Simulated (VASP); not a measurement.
# Al (I4/mmm) in VASP: a series of runs

Runs on Al. Level: PBEsol. Tasks: single point.

All numbers are computed with VASP 6.6.1; they aren't measurements. Logs are shortened: lines on timing, memory, paths and dates and some standing lists are left out, and cuts for length are marked.

**1. The cell of the first run**

The structure is tetragonal, space group I4/mmm (No. 139). Conventional cell: a = 2.977 Å, b = 2.977 Å, c = 4.048 Å, α = 90.00°, β = 90.00°, γ = 90.00°. Al (site symmetry 4/mmm) has 12 Al at 2.92 to 2.98 Å within 3.8 Å.

**2. Single point, PBEsol (strain +0.040 along x and y, +0.000 along z)**

Contents of INCAR:

```
  PREC = Accurate
  ENCUT = 500
  EDIFF = 1E-6
  ISMEAR = 0
  SIGMA = 0.15
  LREAL = False
  LASPH = True
  NELM = 120
  ALGO = Normal
  ISIF = 2
  LWAVE = False
  LCHARG = True
  GGA = PS
  LELF = True
  LVHAR = True
  NBANDS = 8
  GGA_COMPAT = False
```

Contents of KPOINTS:

```
Automatic mesh
0
Gamma
  20 20 20
```

Contents of POSCAR:

```
Al
1.0
    0.0000000000      2.1049392000      2.0239800000
    2.1049392000      0.0000000000      2.0239800000
    2.1049392000      2.1049392000      0.0000000000
Al
1
Direct
    0.0000000000      0.0000000000      0.0000000000
```

Potentials or basis: VASP PAW PBE potentials, release 64 (Al).

Started as:

```
$ cat potpaw_PBE.64/Al/POTCAR > POTCAR
$ mpirun -np 1 vasp_std > vasp.out
```

OUTCAR:

```text
PREC = Accurate
   ENCUT = 500
   EDIFF = 1E-6
   ISMEAR = 0
   LREAL = False
   LASPH = True
   NELM = 120
   ISIF = 2
   GGA = PS

 ion  position               nearest neighbor table
   1  0.000  0.000  0.000-

  LATTYP: Found a body centered tetragonal cell.
 ALAT       =     2.9768335646
 C/A-ratio  =     1.3598207331

  Lattice vectors:

 A1 = (   0.0000000000,  -2.1049392000,  -2.0239800000)
 A2 = (   0.0000000000,   2.1049392000,  -2.0239800000)
 A3 = (   2.1049392000,   0.0000000000,   2.0239800000)

Analysis of symmetry for initial positions (statically):
=====================================================================
 Subroutine PRICEL returns:
 Original cell was already a primitive cell.

 Routine SETGRP: Setting up the symmetry group for a
 body centered tetragonal supercell.

 Subroutine GETGRP returns: Found 16 space group operations
 (whereof 16 operations were pure point group operations)
 out of a pool of 16 trial point group operations.

The static configuration has the point symmetry D_4h.

Analysis of symmetry for dynamics (positions and initial velocities):
=====================================================================
 Subroutine PRICEL returns:
 Original cell was already a primitive cell.

 Routine SETGRP: Setting up the symmetry group for a
 body centered tetragonal supercell.

 Subroutine GETGRP returns: Found 16 space group operations
 (whereof 16 operations were pure point group operations)
 out of a pool of 16 trial point group operations.

The dynamic configuration has the point symmetry D_4h.

 Subroutine INISYM returns: Found 16 space group operations
 (whereof 16 operations are pure point group operations),
 and found     1 'primitive' translations

----------------------------------------------------------------------------------------

                                     Primitive cell

  volume of cell :      17.9356

  direct lattice vectors                    reciprocal lattice vectors
     0.000000000  2.104939200  2.023980000    -0.237536552  0.237536552  0.247038014
     2.104939200  0.000000000  2.023980000     0.237536552 -0.237536552  0.247038014
     2.104939200  2.104939200  0.000000000     0.237536552  0.237536552 -0.247038014

  length of vectors
[... 80 lines left out ...]
   EDIFF  = 0.1E-05   stopping-criterion for ELM
   LREAL  =      F    real-space projection
   EDIFFG = 0.1E-04   stopping-criterion for IOM
   NSW    =      0    number of steps for IOM
   IBRION =     -1    ionic relax: 0-MD 1-quasi-New 2-CG
   NFREE  =      0    steps in history (QN), initial steepest desc. (CG)
   ISIF   =      2    stress and relaxation
   ISYM   =      2    0-nonsym 1-usesym 2-fastsym
   POTIM  = 0.5000    time-step for ionic-motion
   TEBEG  =    0.0;   TEEND  =   0.0 temperature during run
   PSTRESS=    0.0 pullay stress
   NELECT =       3.0000    total number of electrons
   NUPDOWN=      -1.0000    fix difference up-down
   EMIN   =  10.00;   EMAX   =-10.00  energy-range for DOS
   EFERMI =   0.00;   METHOD = LEGACY
   ISMEAR =     0;   SIGMA  =   0.15  broadening in eV -4-tet -1-fermi 0-gaus
   EFERMI_NEDOS =   21; number of points for ismear=-14 and -15
   IALGO  =     38    algorithm
   IMIX   =      4    mixing-type and parameters
     AMIX     =   0.40;   BMIX     =  1.00
     AMIX_MAG =   1.60;   BMIX_MAG =  1.00
  volume/ion in A,a.u.               =      17.94       121.04
  Fermi-wavevector in a.u.,A,eV,Ry     =   0.902007  1.704547 11.069938  0.813618
  Thomas-Fermi vector in A             =   2.025158
   LORBIT       =      0    0 simple, 1 ext, 2 COOP (PROOUT), +10 PAW based schemes
   GGA     = PS    functional components
   LHFCALC =     F    Hartree Fock is set to
   AEXX    =    0.0000 exact exchange contribution
   IVDW    =     0    specifies the selected vdW correction
   LEPSILON=     F    determine dielectric tensor
   LRPA    =     F    only Hartree local field effects (RPA)
 non-spin polarized calculation
 Gauss-broadening in eV      SIGMA  =   0.15
  energy-cutoff  :      500.00
  volume of cell :       17.94
 maximum number of plane-waves:       471
 NGX is ok and might be reduce to    24

 number of electron       3.0000000 magnetization

 Free energy of the ion-electron system (eV)
  ---------------------------------------------------
  ext. energy  EPLUGINS =         0.00000000
  ---------------------------------------------------
  free energy    TOTEN  =        -4.05360493 eV

  energy without entropy =       -4.04938749  energy(sigma->0) =       -4.05149621

 E-fermi :   7.1260     XC(G=0):  -9.9569

 val. band max:        7.1136776566   @ k =  -0.4500   0.0000   0.3500
 cond. band min:       7.1312265161   @ k =   0.4000   0.1000   0.0500
 fundamental gap:      0.0175488595
 Fermi energy:         7.1260150329

 k-point     1 :       0.0000    0.0000    0.0000
  band No.  band energies     occupation
      1      -3.4581      2.00000
      2      19.1414      0.00000
      3      19.1414      0.00000
      4      19.5368      0.00000
      5      20.0727      0.00000
      6      20.1853      0.00000
      7      20.1853      0.00000
      8      23.0199      0.00000
[... 243 lines left out ...]
 k-point    24 :      -0.3500    0.0500    0.0000
  band No.  band energies     occupation
      1      -0.0118      2.00000
      2       6.6451      1.99999
      3      16.3963      0.00000
      4      17.6011      0.00000
      5      18.2805      0.00000
      6      19.5122      0.00000
      7      21.0521      0.00000
      8      24.5200      0.00000

 [... further k-points ...]

------------------------ aborting loop because EDIFF is reached ----------------------------------------

  FORCE on cell =-STRESS in cart. coord.  units (eV):
  Direction    XX          YY          ZZ          XY          YZ          ZX
  --------------------------------------------------------------------------------------
  -------------------------------------------------------------------------------------
  Total       -0.7829298     -0.7829298     -0.6437743      0.0000000      0.0000000     -0.0000000
  in kB      -69.9387881    -69.9387881    -57.5080829      0.0000000      0.0000000     -0.0000000
  external PRESSURE =     -65.7952197 kB  Pullay stress =       0.0000000 kB

 VOLUME and BASIS-vectors are now :
 -----------------------------------------------------------------------------
  energy-cutoff  :      500.00
  volume of cell :       17.94
      direct lattice vectors                 reciprocal lattice vectors
     0.000000000  2.104939200  2.023980000    -0.237536552  0.237536552  0.247038014
     2.104939200  0.000000000  2.023980000     0.237536552 -0.237536552  0.247038014
     2.104939200  2.104939200  0.000000000     0.237536552  0.237536552 -0.247038014

 POSITION                                       TOTAL-FORCE (eV/Angst)
 -----------------------------------------------------------------------------------
      0.00000      0.00000      0.00000        -0.000000     -0.000000      0.000000
 -----------------------------------------------------------------------------------
    total drift:                                0.000000     -0.000000      0.000000

  FREE ENERGIE OF THE ION-ELECTRON SYSTEM (eV)
  ---------------------------------------------------
  free  energy   TOTEN  =        -4.0536049287 eV

  energy  without entropy=       -4.0493874871  energy(sigma->0) =       -4.05149621
```

It used 46 s of CPU time on 1 thread of Intel Xeon 8481C, on a shared host.

Results:

```
Free energy            : -4.0536 eV
Pressure               : -6.6 GPa
Band gap on the k mesh : zero (an odd number of electrons rules out a gap without spin polarisation)
```

Stress tensor (GPa, compression positive):
```
-6.99  0.00  0.00
 0.00 -6.99  0.00
 0.00  0.00 -5.75
```

Levels at points of the mesh, in eV from the Fermi level:
| k point | band 1 | band 2 | band 3 | band 4 | band 5 | band 6 |
| --- | --- | --- | --- | --- | --- | --- |
| (0.00, 0.00, 0.00) | -10.58 | 12.02 | 12.02 | 12.41 | 12.95 | 13.06 |
| (0.50, 0.00, 0.00) | -4.28 | -4.28 | 10.09 | 10.63 | 10.87 | 11.38 |
| (0.50, 0.50, 0.00) | -2.37 | -1.09 | 4.75 | 4.75 | 4.93 | 7.82 |
| (0.50, 0.00, 0.50) | -2.91 | -1.88 | 5.30 | 5.37 | 5.57 | 8.54 |

Caveat: the cell differs from its parent crystal (strain +0.040 along x and y, +0.000 along z); the cell stands under tension; the PAW data sets were made with another functional, which shifts forces and pressure a little.

[end of part 1 of 2]
